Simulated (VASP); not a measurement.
Write the native input for VASP 6.6.1 that does the following.

* Task: single point
* Functional: LDA
* Potentials or basis: VASP PAW LDA potentials, release 64 (Ce, H)
* Cutoff: 520 eV
* k mesh: 9 × 9 × 9
* Occupations: gaussian, width 0.1 eV
* Spin: collinear spin, ferromagnetic start
* Starting moments: [1.3, 0.0, 0.0] μB
* Dipole correction: no
* Further INCAR settings: ALGO = Normal; EDIFF = 1e-06; NBANDS = 18

The structure of CeH2 lies in POSCAR:

```
CeH2
1.0
    0.0000000000      2.7572250991      2.7572250991
    2.7572250991      0.0000000000      2.7572250991
    2.7572250991      2.7572250991      0.0000000000
Ce H
1 2
Direct
    0.0000000000      0.0000000000      0.0000000000
    0.2500000000      0.2500000000      0.2500000000
    0.7500000000      0.7500000000      0.7500000000
```

These files were run (other wordings do the same):

INCAR

```
SYSTEM = CeH2
ALGO = Normal
EDIFF = 1E-6
ENCUT = 520
ISIF = 2
ISMEAR = 0
ISPIN = 2
LASPH = .True.
LCHARG = .False.
LMAXMIX = 6
LORBIT = 11
LREAL = .False.
LWAVE = .False.
MAGMOM = 1.3 0 0
NBANDS = 18
NELM = 150
PREC = Accurate
SIGMA = 0.1
```

KPOINTS

```
k-points
0
Gamma
  9 9 9
  0 0 0
```

Potentials or basis: VASP PAW LDA potentials, release 64 (Ce, H).

Command:

```sh
$ cat potpaw_LDA.64/Ce/POTCAR potpaw_LDA.64/H/POTCAR > POTCAR
$ mpirun -np 1 vasp_std > vasp.out
```

It gave:

```
Pressure                                              : -5.5 GPa
Net moment                                            : 0.82 μB per cell
Site moments                                          : Ce +0.75; H -0.00 μB
Valence electrons inside the program's atomic spheres : Ce 9.57; H 0.53
```

Caveat: the magnetic or orbital state may not be the lowest; the cell stands under tension.

Run time: 39 s on 1 thread of Intel Xeon 8481C, with other jobs on the host, peak memory 0.2 GiB.
